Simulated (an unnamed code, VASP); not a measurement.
## One calculation of Co, two programs

File INCAR:

```
SYSTEM = Co
PREC = Accurate
ENCUT = 520
EDIFF = 1E-6
ISMEAR = 0
SIGMA = 0.15
LREAL = .FALSE.
LASPH = .TRUE.
NELM = 150
ALGO = Normal
ISIF = 2
LWAVE = .FALSE.
LCHARG = .FALSE.
ISPIN = 2
MAGMOM = 1.8 1.8
LORBIT = 11
LMAXMIX = 4
GGA = PS
NBANDS = 20
KPAR = 4
```

The input KPOINTS:

```
Automatic mesh
0
G
  18 18 8
  0 0 0
```

The input POSCAR:

```
Co
1.0
    2.4564189009      0.0000000000      0.0000000000
   -1.2282094504      2.1273211705      0.0000000000
    0.0000000000      0.0000000000      3.9694710922
Co
2
Direct
    0.6629389999      0.3281467331      0.2478037138
    0.3370610001      0.6718532669      0.7521962862
```

Input for the unnamed code:

```yaml
crystal:
  lattice:
    - [2.4564189009, 0.0, 0.0]
    - [-1.2282094504, 2.1273211705, 0.0]
    - [0.0, 0.0, 3.9694710922]
  atoms:
    - { symbol: Co, position: [0.6629389999, 0.3281467331, 0.2478037138], spin: 1.8 }
    - { symbol: Co, position: [0.3370610001, 0.6718532669, 0.7521962862], spin: 1.8 }
basis:
  ecutwfc: 420
kpoints:
  mp_grid: { grid: [18, 18, 8] }
hamiltonian:
  xc: pbesol
scf:
  occupations: { method: gaussian, width: 0.15 }
output:
  forces: true
  stress: true
  eigenvalues: true
  populations: true
magnetization:
  spin_polarized: true
```

Change from the starting cell: all atoms moved at random, sigma 0.02 Å a component.

Alike in both runs: task single point; functional PBEsol; k mesh 18 × 18 × 8; occupations gaussian, width 0.15 eV; collinear spin.

```csv
,VASP,unnamed code
version,VASP 6.6.1,unnamed code
potentials or method,"VASP PAW PBE potentials, release 64 (Co)","scalar-relativistic, plane waves, PAW"
plane-wave cutoff (eV),520,420
valence electrons in the cell,18,34
```

The unnamed code gave:

* gap on the k mesh at the Fermi level (eV): none
* pressure (GPa): 0.1
* traceless stress, the component that is largest in VASP (GPa): -0.53
* rms of the force components (eV/Å): 0.087
* net moment per atom (μB): 1.57
* size of the moment on the site where the two differ most (μB): 1.64

Question: Estimate VASP's values.

Answer: gap on the k mesh at the Fermi level (eV): none; pressure (GPa): -0.8; traceless stress, the component that is largest in VASP (GPa): -0.46; rms of the force components (eV/Å): 0.085; net moment per atom (μB): 1.57; size of the moment on the site where the two differ most (μB): 1.58.

VASP's potentials were made for PBE, not for PBEsol. Site moments also hang on the region over which each program counts them. Atom by atom the forces differ by 0.002 eV/Å (rms over components). A gap of «none» marks a metal or a gap that the smearing closes. With one functional, cell and mesh, what is left measures potentials, basis and numerics. VASP's potentials hold 18 valence electrons a cell and the unnamed code's 34, so a difference there can come from the potentials and not from the codes.

Time and hardware:

|  | unnamed code | VASP |
| --- | --- | --- |
| wall time | 55 s | not given |
| run on | 1 thread | 4 cores (one MPI rank each) |
| processor | Intel Xeon 6975P-C (Granite Rapids) | virtual AMD Turin |
| launch command | `dft run input.yaml --threads 1 --pin off --max-ram 2560MiB --backend cpu --events-out ev --progress --plain --runs-dir out` | `mpirun -np 4 vasp_std > vasp.out` |

Each time is that of a single run on a host shared with other jobs, which can slow it. A run may also have computed things that aren't shown. The unnamed code was a development build.
